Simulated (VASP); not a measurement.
# Al16HO24 (a cell with a defect) in VASP: single point with PBE

Aim: the single point of Al16HO24 (a cell with a defect) with PBE.

Everything below comes from runs of VASP 6.6.1. Logs are shortened: lines on timing, memory, paths and dates and some standing lists are left out, and cuts for length are marked.

**1. The cell of the first run**

The cell holds a defect, 41 atoms: a = 11.793 Å, b = 5.815 Å, c = 5.615 Å, α = 90.00°, β = 75.94°, γ = 90.00°.

**2. Single point, PBE, collinear spin**

File INCAR:

```
SYSTEM = Al16HO24
  PREC = Accurate
  ENCUT = 520
  EDIFF = 1E-6
  ISMEAR = -1
  SIGMA = 0.05
  LREAL = Auto
  LASPH = .True.
  NELM = 200
  ALGO = Normal
  ISIF = 2
  LWAVE = .False.
  LCHARG = .True.
  ISPIN = 2
  MAGMOM = 0 0 0 0 0 0 0 0 0 0 0 0 0 0 0 0 0 0 0 0 0 0 0 0 0 0 0 0 0 0 0 0 0 0 0 0 0 0 0 0 1
  LORBIT = 11
  GGA = PE
  LELF = .True.
  LVHAR = .True.
  NBANDS = 126
  GGA_COMPAT = .False.
```

File KPOINTS:

```
Automatic mesh
0
Gamma
  1 3 3
  0 0 0
```

File POSCAR:

```
Al16HO24
1.0
  -11.7928040000      0.0000000000      0.0000000000
    0.0000000000     -5.8149540000      0.0000000000
   -1.3644420000      0.0000000000      5.4468590000
Al O H
16 24 1
Direct
    0.5895106523      0.2502023477      0.2072123536
    0.4067216067      0.2502771055      0.8009196409
    0.8427551371      0.2501919336      0.3253537441
    0.1557088869      0.2502374559      0.6902825324
    0.0909324608      0.0001844211      0.2100731727
    0.9077593629     -0.0063295504      0.8034655690
    0.3398185758      0.0014704000      0.3229775731
    0.6560938372      0.0042029187      0.6829108562
    0.5859304424      0.7502228448      0.2162549991
    0.4075184767      0.7502755750      0.8028915372
    0.8417480359      0.7502395263      0.3230818071
    0.1599507786      0.7502332538      0.6897336335
    0.0908900555      0.5002996983      0.2100695884
    0.9077941121      0.5068218776      0.8033895317
    0.3398056125      0.4990145776      0.3229876823
    0.6561060514      0.4963441260      0.6829087067
    0.6610000173      0.2502970271      0.8947588665
    0.3364168047      0.2502424583      0.1140180172
    0.9926144893      0.2502365882      0.7522146072
    0.0053024449      0.2502003436      0.2636387702
    0.3258701580      0.2502549622      0.5698897334
    0.6705079467      0.2502334666      0.4390633124
    0.1641565002      0.0010875426      0.8976956550
    0.8375308864      0.0035424542      0.1195911965
    0.4937251996      0.0005940799      0.7483423775
    0.5027152463      0.0017185160      0.2623904929
    0.8250953116      0.0031503410      0.5697827758
    0.1728934762      0.0008201461      0.4404085213
    0.6545351305      0.7503094262      0.8977975639
    0.3365544055      0.7502446758      0.1156093944
    1.0007064689      0.7502542338      0.7460033136
    0.0042820956      0.7502715795      0.2624432708
    0.3270336395      0.7502404810      0.5703988509
    0.6712780544      0.7502145664      0.4396547577
    0.1641375318      0.4993739248      0.8977016971
    0.8376670026      0.4968735181      0.1196082186
    0.4937354691      0.4999609965      0.7483490786
    0.5027076715      0.4986988569      0.2624040642
    0.8251245482      0.4972001877      0.5697023297
    0.1728694941      0.4996825052      0.4403891210
    0.7901357321     -0.2493804691      0.8785373659
```

Potentials or basis: VASP PAW PBE potentials, release 64 (Al, O, H).

Run with:

```sh
$ cat potpaw_PBE.64/Al/POTCAR potpaw_PBE.64/O/POTCAR potpaw_PBE.64/H/POTCAR > POTCAR
$ mpirun -np 1 vasp_std > vasp.out
```

OUTCAR:

```text
SYSTEM = Al16HO24
   PREC = Accurate
   ENCUT = 520
   EDIFF = 1E-6
   ISMEAR = -1
   LREAL = Auto
   LASPH = .True.
   NELM = 200
   ISIF = 2
   ISPIN = 2
   LORBIT = 11
   GGA = PE

 ion  position               nearest neighbor table
   1  0.590  0.250  0.207-  17 1.75  26 1.75  38 1.75  22 1.79   9 2.91   9 2.91   8 3.19  16 3.20
                             7 3.20  15 3.20   3 3.21   8 3.29  16 3.29
   2  0.407  0.250  0.801-  18 1.75  25 1.76  37 1.76  21 1.79  10 2.91  10 2.91   4 3.17  15 3.19
                             7 3.19   8 3.19  16 3.19  15 3.31   7 3.31
   3  0.843  0.250  0.325-  36 1.85  24 1.85  20 1.86  39 1.96  27 1.96  22 1.98  11 2.91  11 2.91
                             8 2.96  16 2.96  13 3.19   5 3.19   6 3.21  14 3.21   1 3.21   6 3.32
   4  0.156  0.250  0.690-  19 1.87  35 1.88  23 1.88  21 1.96  28 1.99  40 1.99  12 2.91  12 2.91
                            15 2.98   7 2.98   2 3.17   5 3.18  13 3.18  14 3.21   6 3.21   5 3.31
   5  0.091  0.000  0.210-  20 1.75  23 1.76  32 1.76  28 1.79  13 2.91  13 2.91   7 3.15   4 3.18
                            12 3.19   3 3.19  11 3.20   4 3.31  12 3.33
   6  0.908  0.994  0.803-  24 1.77  31 1.77  19 1.78  27 1.82  41 1.95  14 2.83  14 2.98  11 3.17
                             8 3.20   4 3.21   3 3.21  12 3.21  11 3.30   3 3.32
   7  0.340  0.001  0.323-  26 1.87  18 1.87  30 1.87  28 1.92  21 1.98  33 2.00  15 2.89  15 2.92
                            12 2.96   4 2.98   5 3.15   9 3.17  10 3.19   2 3.19   1 3.20   2 3.31
   8  0.656  0.004  0.683-  25 1.86  17 1.87  29 1.90  27 1.94  22 1.96  34 1.99  16 2.86  16 2.95
                             3 2.96  11 2.98   2 3.19   1 3.19   6 3.20  10 3.20   9 3.26   9 3.28
   9  0.586  0.750  0.216-  26 1.75  38 1.75  29 1.77  34 1.79   1 2.91   1 2.91   7 3.17  15 3.17
                            11 3.22  16 3.26   8 3.26  16 3.28   8 3.28
  10  0.408  0.750  0.803-  30 1.75  25 1.76  37 1.76  33 1.79   2 2.91   2 2.91  12 3.14   7 3.19
                            15 3.19   8 3.20  16 3.20   7 3.33  15 3.33
  11  0.842  0.750  0.323-  32 1.86  36 1.87  24 1.87  34 1.96  27 2.00  39 2.00   3 2.91   3 2.91
                            16 2.98   8 2.98   6 3.17  14 3.17  13 3.20   5 3.20   9 3.22  14 3.30
  12  0.160  0.750  0.690-  31 1.83  23 1.88  35 1.88  33 1.92  40 2.00  28 2.00   4 2.91   4 2.91
                            15 2.96   7 2.96  10 3.14  13 3.19   5 3.19  14 3.21   6 3.21   5 3.33
  13  0.091  0.500  0.210-  20 1.75  35 1.76  32 1.76  40 1.79   5 2.91   5 2.91  15 3.15   4 3.18
                            12 3.19   3 3.19  11 3.20   4 3.31  12 3.33
  14  0.908  0.507  0.803-  36 1.77  31 1.77  19 1.78  39 1.82  41 1.96   6 2.83   6 2.98  11 3.17
                            16 3.20   4 3.21   3 3.21  12 3.21  11 3.30   3 3.32
  15  0.340  0.499  0.323-  38 1.87  18 1.87  30 1.87  40 1.92  21 1.98  33 2.00   7 2.89   7 2.92
                            12 2.96   4 2.98  13 3.15   9 3.17  10 3.19   2 3.19   1 3.20   2 3.31
  16  0.656  0.496  0.683-  37 1.86  17 1.87  29 1.90  39 1.94  22 1.96  34 1.99   8 2.86   8 2.95
                             3 2.96  11 2.98   2 3.19   1 3.20  14 3.20  10 3.20   9 3.26   9 3.28
  17  0.661  0.250  0.895-   1 1.75  16 1.87   8 1.87
  18  0.336  0.250  0.114-   2 1.75   7 1.87  15 1.87
  19  0.993  0.250  0.752-  14 1.78   6 1.78   4 1.87
  20  0.005  0.250  0.264-   5 1.75  13 1.75   3 1.86
  21  0.326  0.250  0.570-   2 1.79   4 1.96  15 1.98   7 1.98
  22  0.671  0.250  0.439-   1 1.79   8 1.96  16 1.96   3 1.98
  23  0.164  0.001  0.898-   5 1.76   4 1.88  12 1.88
  24  0.838  0.004  0.120-   6 1.77   3 1.85  11 1.87
  25  0.494  0.001  0.748-  10 1.76   2 1.76   8 1.86
  26  0.503  0.002  0.262-   9 1.75   1 1.75   7 1.87
  27  0.825  0.003  0.570-   6 1.82   8 1.94   3 1.96  11 2.00
  28  0.173  0.001  0.440-   5 1.79   7 1.92   4 1.99  12 2.00
  29  0.655  0.750  0.898-   9 1.77   8 1.90  16 1.90
  30  0.337  0.750  0.116-  10 1.75   7 1.87  15 1.87
  31  0.001  0.750  0.746-  14 1.77   6 1.77  12 1.83
  32  0.004  0.750  0.262-   5 1.76  13 1.76  11 1.86
  33  0.327  0.750  0.570-  10 1.79  12 1.92  15 2.00   7 2.00
  34  0.671  0.750  0.440-   9 1.79  11 1.96  16 1.99   8 1.99
  35  0.164  0.499  0.898-  13 1.76   4 1.88  12 1.88
  36  0.838  0.497  0.120-  14 1.77   3 1.85  11 1.87
  37  0.494  0.500  0.748-  10 1.76   2 1.76  16 1.86
  38  0.503  0.499  0.262-   9 1.75   1 1.75  15 1.87
  39  0.825  0.497  0.570-  14 1.82  16 1.94   3 1.96  11 2.00
  40  0.173  0.500  0.440-  13 1.79  15 1.92   4 1.99  12 2.00
  41  0.790  0.751  0.879-   6 1.95  14 1.96

  LATTYP: Found a simple monoclinic cell.
 ALAT       =     5.6151558248
 B/A-ratio  =     1.0355819467
 C/A-ratio  =     2.0952509771
 COS(beta)  =    -0.2337061380

  Lattice vectors:

 A1 = (  -1.3644420000,   0.0000000000,   5.4468590000)
 A2 = (   0.0000000000,   5.8149540000,   0.0000000000)
 A3 = ( -10.4283620000,   0.0000000000,  -5.4468590000)

Analysis of symmetry for initial positions (statically):
=====================================================================
 Subroutine PRICEL returns:
 Original cell was already a primitive cell.

 Routine SETGRP: Setting up the symmetry group for a
 simple monoclinic supercell.

 Subroutine GETGRP returns: Found  1 space group operations
 (whereof  1 operations were pure point group operations)
 out of a pool of  4 trial point group operations.

[... 185 lines left out ...]
   NELM   =    200;   NELMIN=  2; NELMDL= -5     # of ELM steps
   EDIFF  = 0.1E-05   stopping-criterion for ELM
   LREAL  =      T    real-space projection
   EDIFFG = 0.1E-04   stopping-criterion for IOM
   NSW    =      0    number of steps for IOM
   IBRION =     -1    ionic relax: 0-MD 1-quasi-New 2-CG
   NFREE  =      0    steps in history (QN), initial steepest desc. (CG)
   ISIF   =      2    stress and relaxation
   ISYM   =      2    0-nonsym 1-usesym 2-fastsym
   POTIM  = 0.5000    time-step for ionic-motion
   TEBEG  =    0.0;   TEEND  =   0.0 temperature during run
   PSTRESS=    0.0 pullay stress
   NELECT =     193.0000    total number of electrons
   NUPDOWN=      -1.0000    fix difference up-down
   EMIN   =  10.00;   EMAX   =-10.00  energy-range for DOS
   EFERMI =   0.00;   METHOD = LEGACY
   ISMEAR =    -1;   SIGMA  =   0.05  broadening in eV -4-tet -1-fermi 0-gaus
   EFERMI_NEDOS =   21; number of points for ismear=-14 and -15
   IALGO  =     38    algorithm
   IMIX   =      4    mixing-type and parameters
     AMIX     =   0.40;   BMIX     =  1.00
     AMIX_MAG =   1.60;   BMIX_MAG =  1.00
  volume/ion in A,a.u.               =       9.11        61.48
  Fermi-wavevector in a.u.,A,eV,Ry     =   1.313684  2.482502 23.480452  1.725765
  Thomas-Fermi vector in A             =   2.443989
   LORBIT       =     11    0 simple, 1 ext, 2 COOP (PROOUT), +10 PAW based schemes
   GGA     = PE    functional components
   LHFCALC =     F    Hartree Fock is set to
   AEXX    =    0.0000 exact exchange contribution
   IVDW    =     0    specifies the selected vdW correction
   LEPSILON=     F    determine dielectric tensor
   LRPA    =     F    only Hartree local field effects (RPA)
 spin polarized calculation
  energy-cutoff  :      520.00
  volume of cell :      373.52
 maximum number of plane-waves:     10076
 NGX is ok and might be reduce to    90

 number of electron     193.0000004 magnetization       0.9999955

 Free energy of the ion-electron system (eV)
  ---------------------------------------------------
  ext. energy  EPLUGINS =         0.00000000
  ---------------------------------------------------
  free energy    TOTEN  =      -299.11453854 eV

  energy without entropy =     -299.11453563  energy(sigma->0) =     -299.11453708

 E-fermi :   8.0679     XC(G=0): -11.1732

 val. band max:        7.4577991849   @ k =   0.0000   0.3333  -0.3333
 cond. band min:       8.6076738823   @ k =   0.0000   0.0000   0.0000
 fundamental gap:      1.1498746974
 Fermi energy:         8.0678781112

 spin component 1

 k-point     1 :       0.0000    0.0000    0.0000
  band No.  band energies     occupation
      1     -13.7740      1.00000
      2     -13.3384      1.00000
      3     -13.0611      1.00000
      4     -12.3494      1.00000
      5     -12.1322      1.00000
      6     -12.1071      1.00000
[... 544 lines left out ...]
    107      14.3283      0.00000
    108      14.4968      0.00000
 Fermi energy:         8.0678781112

 spin component 2

 k-point     1 :       0.0000    0.0000    0.0000
  band No.  band energies     occupation
      1     -13.7440      1.00000
      2     -13.3183      1.00000
      3     -13.0381      1.00000
      4     -12.2693      1.00000
      5     -12.1257      1.00000
      6     -12.0901      1.00000
[... 544 lines left out ...]
    107      14.3518      0.00000
    108      14.5106      0.00000
 [bands above 108 left out]

------------------------ aborting loop because EDIFF is reached ----------------------------------------

  FORCE on cell =-STRESS in cart. coord.  units (eV):
  Direction    XX          YY          ZZ          XY          YZ          ZX
  --------------------------------------------------------------------------------------
  -------------------------------------------------------------------------------------
  Total       18.2986263     17.3223068     20.8013222     -0.0018193      0.0015320     -0.6889693
  in kB       78.4909480     74.3030791     89.2261236     -0.0078037      0.0065716     -2.9552959
  external PRESSURE =      80.6733836 kB  Pullay stress =       0.0000000 kB

 VOLUME and BASIS-vectors are now :
 -----------------------------------------------------------------------------
  energy-cutoff  :      520.00
  volume of cell :      373.52
      direct lattice vectors                 reciprocal lattice vectors
   -11.792804000  0.000000000  0.000000000    -0.084797475  0.000000000 -0.021241827
     0.000000000 -5.814954000  0.000000000     0.000000000 -0.171970406  0.000000000
    -1.364442000  0.000000000  5.446859000     0.000000000  0.000000000  0.183592048

 POSITION                                       TOTAL-FORCE (eV/Angst)
 -----------------------------------------------------------------------------------
     -7.23471     -1.45492      1.12866        -0.016518     -0.002856      0.002981
     -5.88920     -1.45535      4.36250         0.014959     -0.001355      0.018401
    -10.38237     -1.45485      1.77216        -0.006208     -0.001950     -0.004793
     -2.77809     -1.45512      3.75987         0.016254      0.000635      0.000547
     -1.35898     -0.00107      1.14424         0.005496      0.008714     -0.002728
    -11.80131     -5.77815      4.37636         0.004878      0.014806     -0.018257
[... 33 lines left out ...]
     -2.63950     -2.90563      2.39874        -0.013056     -0.003711      0.013195
    -10.51663     -4.36482      4.78527         0.002799      0.010318      0.023770
 -----------------------------------------------------------------------------------
    total drift:                                0.037724      0.000323      0.016603

  FREE ENERGIE OF THE ION-ELECTRON SYSTEM (eV)
  ---------------------------------------------------
  free  energy   TOTEN  =      -299.1145385368 eV

  energy  without entropy=     -299.1145356265  energy(sigma->0) =     -299.11453708

 total charge

# of ion       s       p       d       tot
------------------------------------------
    1        0.357   0.459   0.000   0.816
    2        0.357   0.458   0.000   0.814
    3        0.308   0.396   0.000   0.704
    4        0.302   0.382   0.000   0.685
    5        0.357   0.457   0.000   0.814
    6        0.349   0.448   0.000   0.797
[... 33 lines left out ...]
   40        1.549   3.634   0.000   5.183
   41        0.472   0.020   0.000   0.492
--------------------------------------------------
tot         42.935  94.174   0.000 137.108

 magnetization (x)

# of ion       s       p       d       tot
------------------------------------------
    1        0.000   0.000   0.000   0.000
    2        0.000   0.000   0.000   0.001
    3        0.005   0.007   0.000   0.012
    4        0.000  -0.000   0.000   0.000
    5        0.000   0.000   0.000   0.000
    6        0.001   0.007   0.000   0.008
[... 33 lines left out ...]
   40        0.000   0.001   0.000   0.001
   41        0.250   0.007   0.000   0.257
--------------------------------------------------
tot          0.289   0.339   0.000   0.628
```

Run time: 21 min. Hardware: 1 thread of Oxide Virtual Turin-like, shared host; peak memory 0.7 GiB.

Results:

```
Free energy                                           : -299.1145 eV
Pressure                                              : 8.1 GPa
Largest force                                         : 0.034 eV/Å
Band gap on the k mesh                                : 1.15 eV
Net moment                                            : 1.00 μB per cell
Site moments                                          : Al +0.00, +0.01, -0.00 (each value once); O -0.00, +0.00, +0.04, +0.03, +0.15 (each value once); H +0.26 μB
Valence electrons inside the program's atomic spheres : Al 0.82, 0.81, 0.70, 0.69, 0.80 (each value once); O 5.18, 5.20, 5.22, 5.17, 5.15, 5.21 (each value once); H 0.49
```

Forces on the atoms (eV/Å):
```
Al  -0.017 -0.003  0.003
Al   0.015 -0.001  0.018
Al  -0.006 -0.002 -0.005
Al   0.016  0.001  0.001
Al   0.005  0.009 -0.003
Al   0.005  0.015 -0.018
Al   0.003  0.004  0.000
Al  -0.001 -0.013 -0.024
Al   0.018  0.003  0.002
Al  -0.001  0.001  0.011
Al  -0.016  0.004  0.002
Al   0.027 -0.001 -0.004
Al   0.006 -0.007 -0.003
Al   0.011 -0.018 -0.012
Al   0.002 -0.002 -0.001
Al  -0.002  0.013 -0.025
O    0.005  0.003  0.024
O   -0.004  0.000 -0.005
O   -0.019  0.002 -0.005
O    0.012 -0.001  0.000
O    0.001  0.000  0.008
O    0.006  0.000 -0.021
O    0.001  0.003 -0.010
O   -0.017 -0.013  0.026
O   -0.004  0.006  0.000
O    0.013  0.008 -0.001
O    0.014 -0.005 -0.010
O   -0.010  0.003  0.012
O   -0.031  0.004  0.009
O    0.000 -0.001 -0.002
O   -0.028  0.000 -0.008
O   -0.001  0.000 -0.005
O   -0.004  0.000  0.002
O   -0.005  0.000  0.004
O    0.002 -0.003 -0.011
O   -0.007  0.007  0.014
O   -0.003 -0.004  0.000
O    0.009 -0.012 -0.003
O    0.014 -0.005  0.002
O   -0.013 -0.004  0.013
H    0.003  0.010  0.024
```

Levels at points of the mesh, in eV from the valence-band top:
Spin up:
```tsv
k point	band 93	band 94	band 95	band 96	band 97	band 98	band 99	band 100	band 101	band 102
(0.00, 0.00, 0.00)	-2.38	-2.37	-2.15	-2.09	-0.46	3.06	4.55	4.95	5.16	5.17
```
Spin down:
```tsv
k point	band 92	band 93	band 94	band 95	band 96	band 97	band 98	band 99	band 100	band 101
(0.00, 0.00, 0.00)	-2.42	-2.37	-2.37	-2.13	-2.08	1.15	3.15	4.57	4.97	5.17
```

Caveat: the k points lie up to 0.55 Å⁻¹ apart.
